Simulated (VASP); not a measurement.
Crystal: InBiO2.

```
In Bi O
1.0
     3.41460    0.00000    0.00000
    -1.70730    2.95713    0.00000
     0.00000    0.00000    6.65333
In Bi O
1 1 2
Direct
  0.00000 0.00000 0.00829
  0.33333 0.66667 0.54322
  0.33333 0.66667 0.18870
  0.66667 0.33333 0.80480
```

The cell was generated, and may not be a known phase.

| Property | Result |
| --- | --- |
| Program | VASP 6.6.1 |
| Task | relaxation of cell and atoms |
| Functional | PBE |
| Potentials or basis | VASP PAW PBE potentials, release 64 (In_d, Bi_d, O) |
| Cutoff | 600 eV |
| k mesh | 5 × 5 × 2 |
| Occupations | gaussian, width 0.15 eV |
| Spin | no spin polarisation |

At the start: pressure -1.8 GPa; volume 16.80 Å³/atom.

Q: Where does the relaxation end?

A: Over 12 steps the energy falls by 157.6 meV/atom and the volume is 17.17 Å³/atom (+2.2 %); space group P3m1 (No. 156, to 0.1 Å) before and after.

The path:
```tsv
step	energy change (eV)	largest force (eV/Å)	pressure (GPa)	volume (Å³)
1	0.0000	2.0538	-1.79	67.18
2	-0.3290	1.3862	0.70	65.36
3	-0.4217	1.0065	3.20	64.21
4	-0.2947	1.7408	11.61	61.92
5	-0.4359	0.8208	4.52	63.73
6	-0.5662	0.5826	-1.73	67.84
7	-0.5688	0.6186	-2.50	68.52
8	-0.6206	0.2416	0.60	67.68
9	-0.6206	0.2456	0.57	67.69
10	-0.6278	0.0798	0.15	68.26
11	-0.6277	0.0988	0.13	68.29
12	-0.6302	0.0531	-0.30	68.66
```

Final structure:
```
In Bi O
1.0
     3.36683    0.00000    0.00000
    -1.68342    2.91576    0.00000
     0.00000    0.00000    6.99408
In Bi O
1 1 2
Direct
  0.00000 0.00000 0.00699
  0.33333 0.66667 0.49857
  0.33333 0.66667 0.17827
  0.66667 0.33333 0.86117
```

Caveat: the k points lie up to 0.45 Å⁻¹ apart in the final cell, too coarse for converged energies and pressures of a metal; the relaxation stopped at a loose force limit of 0.08 eV/Å, so its end isn't a converged minimum.

The PBE cell relaxation behind this (4 atoms in its input) took 2.7 min of wall time on one MPI rank of Intel Xeon 8481C. Launch command: `mpirun -np 1 vasp_std > vasp.out`. The host was shared with other jobs.
